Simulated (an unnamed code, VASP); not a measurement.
## TiO2: VASP beside the unnamed code

Contents of INCAR:

```
  ALGO = Normal
  EDIFF = 1E-6
  ENCUT = 520
  GGA = PE
  ISIF = 2
  ISMEAR = 0
  LASPH = True
  LCHARG = True
  LDAU = True
  LDAUJ = 0 0
  LDAUL = 2 -1
  LDAUPRINT = 1
  LDAUTYPE = 2
  LDAUU = 4 0
  LELF = True
  LMAXMIX = 4
  LREAL = False
  LVHAR = True
  LWAVE = False
  NBANDS = 33
  NELM = 150
  PREC = Accurate
  SIGMA = 0.05
```

The input KPOINTS:

```
k-points
0
Gamma
  6 6 6
```

File POSCAR:

```
TiO2
1.0
    2.7418066933     -2.7418828846     -0.0204594682
    2.7418066933      2.7418828846     -0.0204594682
   -2.7046110895      0.0000000000      4.9872511229
Ti O
2 4
Direct
    0.1250069486      0.8749930514      0.2500000000
    0.8749930514      0.1250069486      0.7500000000
    0.3210199348      0.0710432101      0.6420495915
    0.6789800652      0.9289567899      0.3579504085
    0.9289567899      0.6789800652      0.8579504085
    0.0710432101      0.3210199348      0.1420495915
```

Input for the unnamed code:

```yaml
crystal:
  lattice:
    - [2.7418066933, -2.7418828846, -0.0204594682]
    - [2.7418066933, 2.7418828846, -0.0204594682]
    - [-2.7046110895, 0.0, 4.9872511229]
  atoms:
    - { symbol: Ti, position: [0.1250069486, 0.8749930514, 0.25] }
    - { symbol: Ti, position: [0.8749930514, 0.1250069486, 0.75] }
    - { symbol: O, position: [0.3210199348, 0.0710432101, 0.6420495915] }
    - { symbol: O, position: [0.6789800652, 0.9289567899, 0.3579504085] }
    - { symbol: O, position: [0.9289567899, 0.6789800652, 0.8579504085] }
    - { symbol: O, position: [0.0710432101, 0.3210199348, 0.1420495915] }
basis:
  ecutwfc: 520.0
kpoints:
  mp_grid: { grid: [6, 6, 6] }
hamiltonian:
  xc: pbe
  pseudopotentials: { kind: paw, paw: { folder: soft_1 } }
  hubbard: { sites: [{ species: Ti, l: d, u_eff: 4.0 }] }
scf:
  occupations: { method: gaussian, width: 0.05 }
output:
  forces: true
  stress: true
  eigenvalues: true
```

Alike in both runs: task single point; functional PBE; k mesh 6 × 6 × 6; occupations gaussian, width 0.05 eV; no spin polarisation; Hubbard terms Ti d U = 4.0 eV.

|  | VASP | unnamed code |
| --- | --- | --- |
| version | VASP 6.6.1 | unnamed code |
| potentials or method | VASP PAW PBE potentials, release 64 (Ti_sv, O) | scalar-relativistic, plane waves, PAW |
| plane-wave cutoff (eV) | 520 | 520 |
| valence electrons in the cell | 48 | 48 |

|  | VASP | unnamed code | unnamed code less VASP |
| --- | --- | --- | --- |
| gap on the k mesh at the Fermi level (eV) | 2.69 | 2.69 | +0.007 |
| least direct gap on the mesh (eV) | 2.88 | 2.87 | -0.012 |
| pressure (GPa) | 0.4 | -3.3 | -3.71 |
| traceless stress, the component that is largest in VASP (GPa) | 8.22 | 7.67 | -0.551 |
| rms of the force components (eV/Å) | 0.670 | 0.571 | -0.0992 |

The programs project onto different local orbitals, so the same U acts differently, and such runs can settle in different states. Atom by atom the forces differ by 0.099 eV/Å (rms over components).

Run times:

- unnamed code: 8.3 s of wall time on 4 threads of an Arm Neoverse N1, started by `dft run input.yaml --threads 4 --pin off --max-ram 8192MiB --backend cpu --events-out ev --progress --plain --runs-dir out`.

Each time is that of a single run on a host shared with other jobs, which can slow it. A time includes anything else that the run computed. The unnamed code was a development build.
